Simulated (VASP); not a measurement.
Wanted: the native input for a VASP 6.6.1 run.

* Task: single point
* Functional: PBE
* Potentials or basis: VASP PAW PBE potentials, release 64 (Si, La)
* Cutoff: 400 eV
* k mesh: 2 × 2 × 2
* Occupations: gaussian, width 0.1 eV
* Spin: no spin polarisation
* Dipole correction: no
* Further INCAR settings: ALGO = Normal; EDIFF = 1e-06; NBANDS = 88

The structure of La7Si16 (a cell with a defect) lies in POSCAR:

```
La7Si16
1.0
    0.0000000000      8.5568800000      0.0000000000
    8.5568800000      0.0000000000      0.0000000000
    2.1392200000      2.1392200000     -6.8708890000
Si La
16 7
Direct
    0.2497996242      0.2042657380      0.1643059581
    0.0825988805      0.3446489501      0.6751335962
    0.2042267738      0.4227113148      0.3398458336
    0.2914342673      0.2933444262      0.8357522586
    0.1994205871      0.7050110593      0.1774160520
    0.0822979582      0.8224593254      0.6747058496
    0.1600808502      0.9206712757      0.3353555850
    0.2895751951      0.7848993085      0.8391422129
    0.6727496608      0.2068304239      0.1545628229
    0.5841011870      0.3316966891      0.6625663724
    0.6292786631      0.4236852693      0.3307158652
    0.7934600444      0.2848147204      0.8193984796
    0.7174406125      0.7062033391      0.1659220517
    0.5860691759      0.8403376710      0.6632559484
    0.6729244937      0.9222778795      0.3232481270
    0.7932519399      0.8026142308      0.8272329825
    0.0023326393     -0.0023093563     -0.0065720753
    0.3696603357      0.1200690127      0.5143677914
   -0.0867488417      0.2442929632      0.3439601484
    0.3737981829      0.6297902033      0.5094986981
    0.5023265287     -0.0037421552     -0.0088222936
    0.5078957468      0.5067166956     -0.0171020082
    0.8721296284      0.6284715427      0.5072065638
```

These files were run (other wordings do the same):

INCAR

```
SYSTEM = La7Si16
PREC     = Accurate       ! precision mode
ENCUT    = 400            ! plane-wave cutoff, eV
EDIFF    = 1E-6           ! SCF threshold, eV
ISMEAR   = 0              ! smearing method
SIGMA    = 0.1            ! smearing width, eV
LREAL    = .False.        ! projectors in reciprocal space
LASPH    = .True.         ! aspherical terms in the spheres
NELM     = 200            ! most SCF steps
ALGO     = Normal         ! electronic algorithm
ISIF     = 2              ! what is computed and relaxed
LWAVE    = .False.        ! write WAVECAR
LCHARG   = .False.        ! write CHGCAR
GGA      = PE             ! functional
NBANDS   = 88             ! bands
GGA_COMPAT= .False.      
LMAXMIX  = 6              ! l up to which the mixer works
```

KPOINTS

```
Automatic mesh
0
Gamma
  2 2 2
  0 0 0
```

Potentials or basis: VASP PAW PBE potentials, release 64 (Si, La).

Command:

```bash
$ cat potpaw_PBE.64/Si/POTCAR potpaw_PBE.64/La/POTCAR > POTCAR
$ mpirun -np 1 vasp_std > vasp.out
```

It gave:

The pressure is 3.5 GPa and the largest force is 2.184 eV/Å. The band gap on the k mesh is zero (an odd number of electrons rules out a gap without spin polarisation).

Caveat: the k points lie up to 0.46 Å⁻¹ apart, too coarse for converged energies and pressures of a metal; spin-orbit coupling is left out, which moves the levels of the heavy elements; an odd number of electrons without spin polarisation forces a metal; a magnetic or distorted state may lie lower.

Run time: 19 min on 1 thread of Intel Xeon 8259CL (shared host), peak memory 0.48 GiB.
